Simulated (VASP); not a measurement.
Input of a VASP 6.6.1 run:

File INCAR:

```
SYSTEM = Al15GaO23
  PREC = Accurate
  ENCUT = 520
  EDIFF = 1E-7
  ISMEAR = -1
  SIGMA = 0.01
  LREAL = Auto
  LASPH = .True.
  NELM = 120
  ALGO = Normal
  ISIF = 2
  LWAVE = .False.
  LCHARG = .False.
  GGA = PE
  IBRION = 2
  NSW = 90
  EDIFFG = -0.02
  NELECT = 194.0
  GGA_COMPAT = .False.
  NELMIN = 4
```

Contents of KPOINTS:

```
regular mesh
0
Gamma
  1 1 1
  0 0 0
```

File POSCAR:

```
Al15GaO23
1.0
    2.4039417600      1.3879164200      4.3742070900
   -4.8078835200      2.7758328500      8.7484141900
    0.0000000000     -5.5516656900      8.7484141900
Al Ga O
15 1 23
Direct
    0.6478877100      0.3239438500      0.3239438500
    0.1478877100      0.0739438500      0.0739438500
    0.3521122900      0.1760561500      0.1760561500
    0.6478877100      0.3239438500      0.8239438500
    0.8521122900      0.4260561500      0.9260561500
    0.1478877100      0.0739438500      0.5739438500
    0.3521122900      0.1760561500      0.6760561500
    0.6478877100      0.8239438500      0.3239438500
    0.8521122900      0.9260561500      0.4260561500
    0.1478877100      0.5739438500      0.0739438500
    0.3521122900      0.6760561500      0.1760561500
    0.6478877100      0.8239438500      0.8239438500
    0.8521122900      0.9260561500      0.9260561500
    0.1478877100      0.5739438500      0.5739438500
    0.3521122900      0.6760561500      0.6760561500
    0.8521122900      0.4260561500      0.4260561500
    0.4438508600      0.0280745700      0.3750000000
    0.9438508600      0.1250000000      0.2780745700
    0.0561491400      0.3750000000      0.2219254300
    0.7500000000      0.2219254300      0.0280745700
    0.5561491400      0.4719254300      0.1250000000
    0.4438508600      0.0280745700      0.8750000000
    0.9438508600      0.1250000000      0.7780745700
    0.0561491400      0.3750000000      0.7219254300
    0.7500000000      0.2219254300      0.5280745700
    0.2500000000      0.2780745700      0.9719254300
    0.5561491400      0.4719254300      0.6250000000
    0.4438508600      0.5280745700      0.3750000000
    0.9438508600      0.6250000000      0.2780745700
    0.0561491400      0.8750000000      0.2219254300
    0.7500000000      0.7219254300      0.0280745700
    0.2500000000      0.7780745700      0.4719254300
    0.5561491400      0.9719254300      0.1250000000
    0.4438508600      0.5280745700      0.8750000000
    0.9438508600      0.6250000000      0.7780745700
    0.0561491400      0.8750000000      0.7219254300
    0.7500000000      0.7219254300      0.5280745700
    0.2500000000      0.7780745700      0.9719254300
    0.5561491400      0.9719254300      0.6250000000
```

Potentials or basis: VASP PAW PBE potentials, release 64 (Al, Ga_d, O).

Run with:

```sh
$ cat potpaw_PBE.64/Al/POTCAR potpaw_PBE.64/Ga_d/POTCAR potpaw_PBE.64/O/POTCAR > POTCAR
$ mpirun -np 1 vasp_gam > vasp.out
```

(1) What does it give for the energy gained by relaxing?

## Answers

(1) 72.6 meV/atom.

Caveat: the k points lie up to 1.22 Å⁻¹ apart, too coarse for converged energies, forces and pressures; the cell carries a net charge on a neutralising background, which shifts energy and pressure.

The PBE relaxation behind this (39 atoms in its input) needed 37 min of wall time on one MPI rank of AMD EPYC 9755. The host was shared with other jobs, which can slow a run.
